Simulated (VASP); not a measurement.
# WS2 (P6_3/mmc) in VASP: notebook, part 2 of 2

VASP 6.6.1. Earlier steps stand in the parts before.

**3. Relaxation of cell and atoms, PBEsol**

This run uses another cell than the first one, of 18.72 Å³/atom.

File INCAR:

```
SYSTEM = WS2
PREC = Accurate ; ENCUT = 600
EDIFF = 1E-6 ; ISMEAR = 0
SIGMA = 0.02 ; LREAL = .FALSE.
LASPH = .TRUE. ; NELM = 60
ALGO = Normal ; ISIF = 3
LWAVE = .FALSE. ; LCHARG = .FALSE.
GGA = PS ; IBRION = 2
NSW = 80 ; EDIFFG = -0.01
```

File KPOINTS:

```
Automatic mesh
0
G
  12 12 2
  0 0 0
```

File POSCAR:

```
WS2
1.0
    3.1871024067      0.0000000000      0.0000000000
   -1.5935512034      2.7601116486      0.0000000000
    0.0000000000      0.0000000000     12.7682295648
W S
2 4
Direct
    0.6666666667      0.3333333333      0.2500000000
    0.3333333333      0.6666666667      0.7500000000
    0.6666666667      0.3333333333      0.6261196804
    0.3333333333      0.6666666667      0.3738803196
    0.6666666667      0.3333333333      0.8738803196
    0.3333333333      0.6666666667      0.1261196804
```

Potentials or basis: VASP PAW PBE potentials, release 64 (W_sv, S).

Run with:

```console
> cat potpaw_PBE.64/W_sv/POTCAR potpaw_PBE.64/S/POTCAR > POTCAR
> mpirun -np 1 vasp_std > vasp.out
```

OUTCAR:

```text
SYSTEM = WS2
   PREC = Accurate
   ENCUT = 600
   EDIFF = 1E-6
   ISMEAR = 0
   LREAL = .FALSE.
   LASPH = .TRUE.
   NELM = 60
   ISIF = 3
   GGA = PS
   IBRION = 2
   NSW = 80
   EDIFFG = -0.01

 ion  position               nearest neighbor table
   1  0.667  0.333  0.250-   4 2.43   6 2.43   4 2.43   6 2.43   4 2.43   6 2.43
   2  0.333  0.667  0.750-   3 2.43   5 2.43   3 2.43   5 2.43   3 2.43   5 2.43
   3  0.667  0.333  0.626-   2 2.43   2 2.43   2 2.43
   4  0.333  0.667  0.374-   1 2.43   1 2.43   1 2.43
   5  0.667  0.333  0.874-   2 2.43   2 2.43   2 2.43
   6  0.333  0.667  0.126-   1 2.43   1 2.43   1 2.43

  LATTYP: Found a hexagonal cell.
 ALAT       =     3.1871024067
 C/A-ratio  =     4.0062187955

  Lattice vectors:

 A1 = (   3.1871024067,   0.0000000000,   0.0000000000)
 A2 = (  -1.5935512034,   2.7601116486,   0.0000000000)
 A3 = (   0.0000000000,   0.0000000000,  12.7682295648)

Analysis of symmetry for initial positions (statically):
=====================================================================
 Subroutine PRICEL returns:
 Original cell was already a primitive cell.

 Routine SETGRP: Setting up the symmetry group for a
 hexagonal supercell.

 Subroutine GETGRP returns: Found 24 space group operations
 (whereof 12 operations were pure point group operations)
 out of a pool of 24 trial point group operations.

The static configuration has the point symmetry D_3d.
 The point group associated with its full space group is D_6h.

Analysis of symmetry for dynamics (positions and initial velocities):
=====================================================================
 Subroutine PRICEL returns:
 Original cell was already a primitive cell.

 Routine SETGRP: Setting up the symmetry group for a
 hexagonal supercell.

 Subroutine GETGRP returns: Found 24 space group operations
 (whereof 12 operations were pure point group operations)
 out of a pool of 24 trial point group operations.

The dynamic configuration has the point symmetry D_3d.
 The point group associated with its full space group is D_6h.

 Subroutine INISYM returns: Found 24 space group operations
 (whereof 12 operations are pure point group operations),
 and found     1 'primitive' translations

----------------------------------------------------------------------------------------

                                     Primitive cell

  volume of cell :     112.3190

  direct lattice vectors                    reciprocal lattice vectors
     3.187102407  0.000000000  0.000000000     0.313764628  0.181152092  0.000000000
    -1.593551203  2.760111649  0.000000000     0.000000000  0.362304185  0.000000000
     0.000000000  0.000000000 12.768229565     0.000000000  0.000000000  0.078319394

  length of vectors
     3.187102407  3.187102407 12.768229565     0.362304185  0.362304185  0.078319394

  position of ions in fractional coordinates (direct lattice)
     0.666666667  0.333333333  0.250000000
     0.333333333  0.666666667  0.750000000
     0.666666667  0.333333333  0.626119680
     0.333333333  0.666666667  0.373880320
     0.666666667  0.333333333  0.873880320
     0.333333333  0.666666667  0.126119680

  ion indices of the primitive-cell ions
   primitive index   ion index
                 1           1
                 2           2
                 3           3
[... 58 lines left out ...]
   number of dos      NEDOS =    301   number of ions     NIONS =      6
   total plane-waves  NPLWV =  84672
   dimension x,y,z NGX =    28 NGY =   28 NGZ =  108
   dimension x,y,z NGXF=    56 NGYF=   56 NGZF=  216
   ions per type =               2   4
   NGX,Y,Z   is equivalent  to a cutoff of  14.61, 14.61, 14.06 a.u.
   NGXF,Y,Z  is equivalent  to a cutoff of  29.21, 29.21, 28.12 a.u.
 SYSTEM =  WS2
   PREC   = accura    normal or accurate (medium, high low for compatibility)
   ISTART =      0    job   : 0-new  1-cont  2-samecut
   ICHARG =      2    charge: 1-file 2-atom 10-const
   ISPIN  =      1    spin polarized calculation?
   LNONCOLLINEAR =      F non collinear calculations
   LSORBIT =      F    spin-orbit coupling
   LASPH  =      T    aspherical Exc in radial PAW
   ENCUT  =  600.0 eV  44.10 Ry    6.64 a.u.   6.37  6.37 25.50*2*pi/ulx,y,z
   NELM   =     60;   NELMIN=  2; NELMDL= -5     # of ELM steps
   EDIFF  = 0.1E-05   stopping-criterion for ELM
   LREAL  =      F    real-space projection
   EDIFFG = -.1E-01   stopping-criterion for IOM
   NSW    =     80    number of steps for IOM
   IBRION =      2    ionic relax: 0-MD 1-quasi-New 2-CG
   NFREE  =      1    steps in history (QN), initial steepest desc. (CG)
   ISIF   =      3    stress and relaxation
   ISYM   =      2    0-nonsym 1-usesym 2-fastsym
   POTIM  = 0.5000    time-step for ionic-motion
   TEBEG  =    0.0;   TEEND  =   0.0 temperature during run
   PSTRESS=    0.0 pullay stress
   NELECT =      52.0000    total number of electrons
   NUPDOWN=      -1.0000    fix difference up-down
   EMIN   =  10.00;   EMAX   =-10.00  energy-range for DOS
   EFERMI =   0.00;   METHOD = LEGACY
   ISMEAR =     0;   SIGMA  =   0.02  broadening in eV -4-tet -1-fermi 0-gaus
   EFERMI_NEDOS =   21; number of points for ismear=-14 and -15
   IALGO  =     38    algorithm
   IMIX   =      4    mixing-type and parameters
     AMIX     =   0.40;   BMIX     =  1.00
     AMIX_MAG =   1.60;   BMIX_MAG =  1.00
  volume/ion in A,a.u.               =      18.72       126.33
  Fermi-wavevector in a.u.,A,eV,Ry     =   1.266460  2.393262 21.822671  1.603921
  Thomas-Fermi vector in A             =   2.399660
   LORBIT       =      0    0 simple, 1 ext, 2 COOP (PROOUT), +10 PAW based schemes
   GGA     = PS    functional components
   LHFCALC =     F    Hartree Fock is set to
   AEXX    =    0.0000 exact exchange contribution
   IVDW    =     0    specifies the selected vdW correction
   LEPSILON=     F    determine dielectric tensor
   LRPA    =     F    only Hartree local field effects (RPA)
 conjugate gradient relaxation of ions
 non-spin polarized calculation
 Gauss-broadening in eV      SIGMA  =   0.02
  energy-cutoff  :      600.00
  volume of cell :      112.32
 maximum number of plane-waves:      3779
 NGX is ok and might be reduce to    28
   NGX = 13   NGY = 13   NGZ = 51

--------------------------------------- Ionic step        1  -------------------------------------------

 number of electron      51.9999998 magnetization

 Free energy of the ion-electron system (eV)
  ---------------------------------------------------
  ext. energy  EPLUGINS =         0.00000000
  ---------------------------------------------------
  free energy    TOTEN  =       -50.49414375 eV

  energy without entropy =      -50.49414375  energy(sigma->0) =      -50.49414375

------------------------ aborting loop because EDIFF is reached ----------------------------------------

  FORCE on cell =-STRESS in cart. coord.  units (eV):
  Direction    XX          YY          ZZ          XY          YZ          ZX
  --------------------------------------------------------------------------------------
  -------------------------------------------------------------------------------------
  Total       -3.6858989     -3.6858989     -3.4760981      0.0000000     -0.0000000     -0.0000000
  in kB      -52.5775867    -52.5775867    -49.5848783      0.0000000     -0.0000000     -0.0000000
  external PRESSURE =     -51.5800172 kB  Pullay stress =       0.0000000 kB
[... 307 lines left out ...]
--------------------------------------- Ionic step        9  -------------------------------------------

 number of electron      52.0000000 magnetization

 Free energy of the ion-electron system (eV)
  ---------------------------------------------------
  ext. energy  EPLUGINS =         0.00000000
  ---------------------------------------------------
  free energy    TOTEN  =       -50.55638269 eV

  energy without entropy =      -50.55638269  energy(sigma->0) =      -50.55638269

 E-fermi :   7.1561     XC(G=0): -10.9393

 val. band max:        6.9575862389   @ k =   0.0000   0.0000   0.0000
 cond. band min:       8.0718105735   @ k =   0.1667   0.1667   0.0000
 fundamental gap:      1.1142243346
 Fermi energy:         7.1561489361

 k-point     1 :       0.0000    0.0000    0.0000
  band No.  band energies     occupation
      1     -67.4644      2.00000
      2     -67.4644      2.00000
      3     -31.7417      2.00000
      4     -31.7417      2.00000
      5     -31.5486      2.00000
      6     -31.5486      2.00000
[... 805 lines left out ...]
     30       9.0972      0.00000
     31      10.2879      0.00000

 [... further k-points ...]

------------------------ aborting loop because EDIFF is reached ----------------------------------------

  FORCE on cell =-STRESS in cart. coord.  units (eV):
  Direction    XX          YY          ZZ          XY          YZ          ZX
  --------------------------------------------------------------------------------------
  -------------------------------------------------------------------------------------
  Total       -0.0171763     -0.0171763     -0.0037065      0.0000000      0.0000000     -0.0000000
  in kB       -0.2527061     -0.2527061     -0.0545320      0.0000000      0.0000000     -0.0000000
  external PRESSURE =      -0.1866481 kB  Pullay stress =       0.0000000 kB
[... 21 lines left out ...]
  FREE ENERGIE OF THE ION-ELECTRON SYSTEM (eV)
  ---------------------------------------------------
  free  energy   TOTEN  =       -50.5563826869 eV

  energy  without entropy=      -50.5563826869  energy(sigma->0) =      -50.55638269

 reached required accuracy - stopping structural energy minimisation
```

It took 7.9 min on 1 thread of AMD EPYC 9R45 (Zen 5), shared host; peak memory 0.34 GiB.

Results:

```
Free energy                           : -50.5564 eV
Relaxed volume                        : 18.15 Å³/atom
Relaxed cell                          : a = 3.147 Å, b = 3.147 Å, c = 12.696 Å, α = 90.00°, β = 90.00°, γ = 120.00°
Space group after relaxing (to 0.1 Å) : P6_3/mmc (No. 194)
Energy gained by relaxing             : 10.4 meV/atom
Ionic steps                           : 9
Pressure after relaxing               : 0.0 GPa
Band gap on the k mesh                : 1.11 eV (least direct gap 1.87 eV)
```

Step by step:
| step | energy change (eV) | largest force (eV/Å) | pressure (GPa) | volume (Å³) |
| --- | --- | --- | --- | --- |
| 1 | 0.0000 | 0.5381 | -5.16 | 112.32 |
| 2 | 0.2570 | 1.7214 | 13.61 | 102.80 |
| 3 | -0.0594 | 0.0735 | -0.27 | 109.32 |
| 4 | -0.0594 | 0.0875 | -0.16 | 109.25 |
| 5 | -0.0594 | 0.1010 | -0.05 | 109.19 |
| 6 | -0.0622 | 0.0027 | 0.12 | 108.80 |
| 7 | -0.0622 | 0.0130 | 0.10 | 108.84 |
| 8 | -0.0622 | 0.0240 | -0.20 | 109.01 |
| 9 | -0.0622 | 0.0006 | -0.02 | 108.90 |

Final structure:
```cif
data_structure
_symmetry_space_group_name_H-M 'P 1'
_symmetry_Int_Tables_number 1
_cell_length_a 3.1471
_cell_length_b 3.1471
_cell_length_c 12.6962
_cell_angle_alpha 90.000
_cell_angle_beta 90.000
_cell_angle_gamma 120.000
_cell_volume 108.90
loop_
_atom_site_label
_atom_site_type_symbol
_atom_site_fract_x
_atom_site_fract_y
_atom_site_fract_z
_atom_site_occupancy
W1 W 0.66667 0.33333 0.25000 1
W2 W 0.33333 0.66667 0.75000 1
S1 S 0.66667 0.33333 0.62648 1
S2 S 0.33333 0.66667 0.37352 1
S3 S 0.66667 0.33333 0.87352 1
S4 S 0.33333 0.66667 0.12648 1
```

Levels at points of the mesh, in eV from the valence-band top:
```
           k point  band 23  band 24  band 25  band 26  band 27  band 28  band 29  band 30
(0.00, 0.00, 0.00)    -2.07    -1.64    -1.12     0.00     2.46     2.46     2.47     2.47
(0.50, 0.00, 0.00)    -1.78    -1.64    -1.57    -1.44     2.47     2.50     2.75     3.02
(0.00, 0.00, 0.50)    -2.08    -2.08    -0.33    -0.33     2.46     2.46     2.46     2.46
(0.50, 0.00, 0.50)    -1.71    -1.71    -1.50    -1.50     2.49     2.49     2.91     2.91
```

Caveat: the PAW data sets were made with another functional, which shifts forces and pressure a little; spin-orbit coupling is left out, which moves the levels of the heavy elements; this functional lacks dispersion, which binds layers or chains, so the pressure and a relaxed spacing across them are unreliable. A k mesh can miss the band edges.
